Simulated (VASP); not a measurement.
# SrTiO3 (Pm-3m) in VASP: single point with PBE+U

Aim: the single point of SrTiO3 with PBE+U.

All numbers are computed with VASP 6.6.1; they aren't measurements. Logs are shortened: lines on timing, memory, paths and dates and some standing lists are left out, and cuts for length are marked.

### 1 The cell of the first run

It takes space group Pm-3m (No. 221, cubic). The conventional cell has a = 3.947 Å, b = 3.947 Å, c = 3.947 Å, α = 90.00°, β = 90.00°, γ = 90.00°. Within 3.7 Å of Sr (site symmetry m-3m) lie 12 O at 2.79 Å and 8 Ti at 3.42 Å. Within 2.6 Å of Ti (site symmetry m-3m) lie 6 O at 1.97 Å. Within 2.6 Å of O (site symmetry 4/mmm) lie 2 Ti at 1.97 Å.

### 2 Single point, PBE+U

INCAR reads:

```
SYSTEM = SrTiO3
  PREC = Accurate
  ENCUT = 1340
  EDIFF = 1E-6
  ISMEAR = 0
  SIGMA = 0.02
  LREAL = .False.
  LASPH = .True.
  NELM = 200
  ALGO = Normal
  ISIF = 2
  LWAVE = .False.
  LCHARG = .True.
  LMAXMIX = 4
  LDAU = .True.
  LDAUTYPE = 2
  LDAUL = -1 2 -1
  LDAUU = 0 4 0
  LDAUJ = 0 0 0
  LDAUPRINT = 1
  GGA = PE
  LELF = .True.
  LVHAR = .True.
  NBANDS = 28
  GGA_COMPAT = .False.
```

KPOINTS reads:

```
regular mesh
0
Gamma
  6 6 6
  0 0 0
```

POSCAR reads:

```
SrTiO3
1.0
    3.9471414764      0.0000000000      0.0000000000
    0.0000000000      3.9471414764      0.0000000000
    0.0000000000      0.0000000000      3.9471414764
Sr Ti O
1 1 3
Direct
    0.0000000000      0.0000000000      0.0000000000
    0.5000000000      0.5000000000      0.5000000000
    0.5000000000      0.0000000000      0.5000000000
    0.5000000000      0.5000000000      0.0000000000
    0.0000000000      0.5000000000      0.5000000000
```

Potentials or basis: VASP PAW PBE potentials, release 64 (Sr_sv, Ti_sv, O_h).

Run with:

```console
$ cat potpaw_PBE.64/Sr_sv/POTCAR potpaw_PBE.64/Ti_sv/POTCAR potpaw_PBE.64/O_h/POTCAR > POTCAR
$ mpirun -np 1 vasp_std > vasp.out
```

OUTCAR:

```text
SYSTEM = SrTiO3
   PREC = Accurate
   ENCUT = 1340
   EDIFF = 1E-6
   ISMEAR = 0
   LREAL = .False.
   LASPH = .True.
   NELM = 200
   ISIF = 2
   GGA = PE

 ion  position               nearest neighbor table
   1  0.000  0.000  0.000-   3 2.79   4 2.79   5 2.79   3 2.79   5 2.79   4 2.79   5 2.79   5 2.79
                             3 2.79   4 2.79   3 2.79   4 2.79   2 3.42   2 3.42   2 3.42   2 3.42
   2  0.500  0.500  0.500-   3 1.97   4 1.97   5 1.97   4 1.97   3 1.97   5 1.97   1 3.42   1 3.42
                             1 3.42   1 3.42   1 3.42   1 3.42   1 3.42   1 3.42
   3  0.500  0.000  0.500-   2 1.97   2 1.97   1 2.79   1 2.79   1 2.79   1 2.79
   4  0.500  0.500  0.000-   2 1.97   2 1.97   1 2.79   1 2.79   1 2.79   1 2.79
   5  0.000  0.500  0.500-   2 1.97   2 1.97   1 2.79   1 2.79   1 2.79   1 2.79

  LATTYP: Found a simple cubic cell.
 ALAT       =     3.9471414764

  Lattice vectors:

 A1 = (   3.9471414764,   0.0000000000,   0.0000000000)
 A2 = (   0.0000000000,   3.9471414764,   0.0000000000)
 A3 = (   0.0000000000,   0.0000000000,   3.9471414764)

Analysis of symmetry for initial positions (statically):
=====================================================================
 Subroutine PRICEL returns:
 Original cell was already a primitive cell.

 Routine SETGRP: Setting up the symmetry group for a
 simple cubic supercell.

 Subroutine GETGRP returns: Found 48 space group operations
 (whereof 48 operations were pure point group operations)
 out of a pool of 48 trial point group operations.

The static configuration has the point symmetry O_h .

Analysis of symmetry for dynamics (positions and initial velocities):
=====================================================================
 Subroutine PRICEL returns:
 Original cell was already a primitive cell.

 Routine SETGRP: Setting up the symmetry group for a
 simple cubic supercell.

 Subroutine GETGRP returns: Found 48 space group operations
 (whereof 48 operations were pure point group operations)
 out of a pool of 48 trial point group operations.

[... 155 lines left out ...]

spin component  2

  0.1020  0.0000  0.0000 -0.0000 -0.0000
  0.0000  0.1020 -0.0000 -0.0000 -0.0000
  0.0000 -0.0000  0.2476 -0.0000 -0.0000
 -0.0000 -0.0000 -0.0000  0.1020  0.0000
 -0.0000 -0.0000 -0.0000  0.0000  0.2476

 occupancies and eigenvectors

  o =  0.1020  v =  1.0000  0.0000  0.0000  0.0000  0.0000  0.0000  0.0000  0.0000  0.0000  0.0000      0.0000  0.0000  0.0000  0.0000  0.0000  0.0000  0.0000  0.0000  0.0000  0.0000
  o =  0.1020  v =  0.0000  0.8451  0.0000 -0.5345  0.0000  0.0000  0.0000  0.0000  0.0000  0.0000      0.0000  0.0000  0.0000  0.0000  0.0000  0.0000  0.0000  0.0000  0.0000  0.0000
  o =  0.1020  v =  0.0000  0.0000  0.0000  0.0000  0.0000  1.0000  0.0000  0.0000  0.0000  0.0000      0.0000  0.0000  0.0000  0.0000  0.0000  0.0000  0.0000  0.0000  0.0000  0.0000
  o =  0.1020  v =  0.0000  0.0000  0.0000  0.0000  0.0000  0.0000  0.8451  0.0000 -0.5345  0.0000      0.0000  0.0000  0.0000  0.0000  0.0000  0.0000  0.0000  0.0000  0.0000  0.0000
  o =  0.1020  v =  0.0000  0.0000  0.0000  0.0000  0.0000  0.0000 -0.5345 -0.0000 -0.8451 -0.0000      0.0000  0.0000  0.0000  0.0000  0.0000  0.0000  0.0000  0.0000  0.0000  0.0000
  o =  0.1020  v =  0.0000 -0.5345 -0.0000 -0.8451 -0.0000  0.0000  0.0000  0.0000  0.0000  0.0000      0.0000  0.0000  0.0000  0.0000  0.0000  0.0000  0.0000  0.0000  0.0000  0.0000
  o =  0.2476  v =  0.0000  0.0000  0.0000  0.0000  0.0000  0.0000 -0.0000  0.0026 -0.0000  1.0000      0.0000  0.0000  0.0000  0.0000  0.0000  0.0000  0.0000  0.0000  0.0000  0.0000
  o =  0.2476  v =  0.0000 -0.0000  0.0026 -0.0000  1.0000  0.0000  0.0000  0.0000  0.0000  0.0000      0.0000  0.0000  0.0000  0.0000  0.0000  0.0000  0.0000  0.0000  0.0000  0.0000
  o =  0.2476  v =  0.0000 -0.0000  1.0000 -0.0000 -0.0026  0.0000  0.0000  0.0000  0.0000  0.0000      0.0000  0.0000  0.0000  0.0000  0.0000  0.0000  0.0000  0.0000  0.0000  0.0000
  o =  0.2476  v =  0.0000  0.0000  0.0000  0.0000  0.0000  0.0000 -0.0000  1.0000 -0.0000 -0.0026      0.0000  0.0000  0.0000  0.0000  0.0000  0.0000  0.0000  0.0000  0.0000  0.0000

 number of electron      40.0000004 magnetization

 Free energy of the ion-electron system (eV)
  ---------------------------------------------------
  ext. energy  EPLUGINS =         0.00000000
  ---------------------------------------------------
  free energy    TOTEN  =       -37.43123918 eV

  energy without entropy =      -37.43123918  energy(sigma->0) =      -37.43123918

 E-fermi :   4.6423     XC(G=0): -11.1139

 val. band max:        4.4106918834   @ k =   0.5000   0.5000   0.5000
 cond. band min:       6.7238463999   @ k =   0.0000   0.0000   0.0000
 fundamental gap:      2.3131545165
 Fermi energy:         4.6423302864

 k-point     1 :       0.0000    0.0000    0.0000
  band No.  band energies     occupation
      1     -53.2363      2.00000
      2     -29.4129      2.00000
      3     -29.4129      2.00000
      4     -29.4129      2.00000
      5     -28.4732      2.00000
      6     -12.9602      2.00000
[... 609 lines left out ...]
     27      12.3964      0.00000
     28      12.3964      0.00000

------------------------ aborting loop because EDIFF is reached ----------------------------------------

  FORCE on cell =-STRESS in cart. coord.  units (eV):
  Direction    XX          YY          ZZ          XY          YZ          ZX
  --------------------------------------------------------------------------------------
  -------------------------------------------------------------------------------------
  Total        0.9695705      0.9695705      0.9695705      0.0000000      0.0000000      0.0000000
  in kB       25.2604985     25.2604985     25.2604985      0.0000000      0.0000000      0.0000000
  external PRESSURE =      25.2604985 kB  Pullay stress =       0.0000000 kB

 VOLUME and BASIS-vectors are now :
 -----------------------------------------------------------------------------
  energy-cutoff  :     1340.00
  volume of cell :       61.50
      direct lattice vectors                 reciprocal lattice vectors
     3.947141476  0.000000000  0.000000000     0.253347899  0.000000000  0.000000000
     0.000000000  3.947141476  0.000000000     0.000000000  0.253347899  0.000000000
     0.000000000  0.000000000  3.947141476     0.000000000  0.000000000  0.253347899

 POSITION                                       TOTAL-FORCE (eV/Angst)
 -----------------------------------------------------------------------------------
      0.00000      0.00000      0.00000         0.000000      0.000000      0.000000
      1.97357      1.97357      1.97357         0.000000      0.000000      0.000000
      1.97357      0.00000      1.97357         0.000000      0.000000      0.000000
      1.97357      1.97357      0.00000         0.000000      0.000000      0.000000
      0.00000      1.97357      1.97357         0.000000      0.000000      0.000000
 -----------------------------------------------------------------------------------
    total drift:                                0.000000     -0.000000     -0.000000

  FREE ENERGIE OF THE ION-ELECTRON SYSTEM (eV)
  ---------------------------------------------------
  free  energy   TOTEN  =       -37.4312391790 eV

  energy  without entropy=      -37.4312391790  energy(sigma->0) =      -37.43123918
```

Run time: 2.1 min. Hardware: 1 thread of Intel Xeon Platinum 8259CL at 2.50GHz (Skylake/Cascade Lake), shared host; peak memory 0.41 GiB.

Results:

```yaml
Free_energy: -37.4312 eV
Pressure: 2.5 GPa
Band_gap_on_the_k_mesh: 2.31 eV (least direct gap 2.74 eV)
```

Eigenvalues of the final occupation matrices:
| site | spin | trace | eigenvalues |
| --- | --- | --- | --- |
| site 2 d | 1 | 0.80 | 0.10 0.10 0.10 0.25 0.25 |
| site 2 d | 2 | 0.80 | 0.10 0.10 0.10 0.25 0.25 |

A k mesh can miss the band edges.
